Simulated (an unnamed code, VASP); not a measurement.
# Ta12F: VASP beside the unnamed code

```
Ta F
1.0
     5.63410    0.00000    0.00000
    -1.87803    5.31188    0.00000
     0.00000    0.00000   21.44442
Ta F
12 1
Direct
  0.25000 0.25000 0.18653
  0.25000 0.75000 0.18653
  0.75000 0.25000 0.18653
  0.75000 0.75000 0.18653
  0.00000 0.00000 0.29016
  0.00000 0.50000 0.29016
  0.50000 0.00000 0.29016
  0.50000 0.50000 0.29016
  0.25000 0.25000 0.39378
  0.25000 0.75000 0.39378
  0.75000 0.25000 0.39378
  0.75000 0.75000 0.39378
  0.33333 0.33333 0.49218
```

Alike in both runs: task single point; functional LDA; k mesh 5 × 5 × 1; occupations gaussian, width 0.1 eV; collinear spin.

```csv
,VASP,unnamed code
version,VASP 6.6.1,unnamed code
potentials or method,"VASP PAW LDA potentials, release 64 (Ta_pv, F)","scalar-relativistic, plane waves, PAW"
plane-wave cutoff (eV),520,420
valence electrons in the cell,139,163
```

|  | VASP | unnamed code | unnamed code less VASP |
| --- | --- | --- | --- |
| gap on the k mesh at the Fermi level (eV) | none | none | - |
| rms of the force components (eV/Å) | 0.762 | 0.774 | +0.0118 |
| net moment per atom (μB) | 0.00 | 0.00 | 0.000 |
| work function, face that differs most (eV) | 6.03 | 6.02 | -0.010 |

The unnamed code warns that its potentials were made for another functional, while VASP's fit it. LDA's correlation is that of Perdew and Zunger in VASP and of Perdew and Wang (1992) in the unnamed code. Atom by atom the forces differ by 0.024 eV/Å (rms over components). A gap of «none» marks a metal or a gap that the smearing closes. VASP's potentials hold 139 valence electrons a cell and the unnamed code's 163, so a difference there can come from the potentials and not from the codes. The unnamed code's warnings: seeded moment not kept, xc potential rough in thin density.

Neither program's run includes spin-orbit coupling.

Time and hardware:

- unnamed code: 87 s of wall time on 2 threads of an Intel Xeon Platinum 8259CL (Skylake/Cascade Lake), started by `dft run input.yaml --threads 2 --pin off --max-ram 6144MiB --backend cpu --events-out ev --progress --plain --runs-dir out`.

Each time is that of a single run on a host shared with other jobs, which can slow it. A time includes anything else that the run computed. The unnamed code was a development build. These times show the scale of the cost.
